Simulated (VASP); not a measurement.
The system is CsSm3.

```
Cs Sm
1.0
     5.76693    0.00000    0.00000
    -2.88347    4.99431    0.00000
     0.00000    0.00000   10.28877
Cs Sm
2 6
Direct
  0.33333 0.66667 0.25000
  0.66667 0.33333 0.75000
  0.00000 0.00000 0.25000
  0.00000 0.00000 0.75000
  0.33333 0.66667 0.58521
  0.66667 0.33333 0.08521
  0.66667 0.33333 0.41479
  0.33333 0.66667 0.91479
```

The cell was generated, and may not be a known phase.

| Property | Result |
| --- | --- |
| Program | VASP 6.6.1 |
| Task | relaxation of cell and atoms |
| Functional | PBE |
| Potentials or basis | VASP PAW PBE potentials, release 64 (Cs_sv, Sm_3), 4f in core |
| Cutoff | 500 eV |
| k mesh | 6 × 6 × 4 |
| Occupations | gaussian, width 0.1 eV |
| Spin | no spin polarisation |

At the start: pressure 1.1 GPa; volume 37.04 Å³/atom.

Problem. How do energy, volume and symmetry change on relaxing?

Solution. Over 6 steps the energy falls by 18.9 meV/atom and the volume is 38.95 Å³/atom (+5.1 %); space group P6_3/mmc (No. 194, to 0.1 Å) before and after.

The path:
```csv
step,energy change (eV),largest force (eV/Å),pressure (GPa),volume (Å³)
1,0.0000,0.0785,1.08,296.34
2,-0.1187,0.0091,0.26,307.08
3,-0.1433,0.0847,-0.33,316.09
4,-0.1438,0.0751,-0.26,314.92
5,-0.1508,0.0246,-0.07,312.33
6,-0.1512,0.0095,-0.01,311.59
```

Final structure:
```
CELL_PARAMETERS angstrom
5.98629 0.00000 0.00000
-2.99314 5.18428 0.00000
0.00000 0.00000 10.04023
ATOMIC_POSITIONS crystal
Cs 0.33333 0.66667 0.25000
Cs 0.66667 0.33333 0.75000
Sm 0.00000 0.00000 0.25000
Sm 0.00000 0.00000 0.75000
Sm 0.33333 0.66667 0.58507
Sm 0.66667 0.33333 0.08507
Sm 0.66667 0.33333 0.41493
Sm 0.33333 0.66667 0.91493
```

Timing: the PBE cell relaxation behind this (8 atoms in its input) took 15 min on one MPI rank of AMD EPYC 9R45 (Zen 5). Command: `mpirun -np 1 vasp_std > vasp.out`. The host was shared with other jobs, which can slow a run.
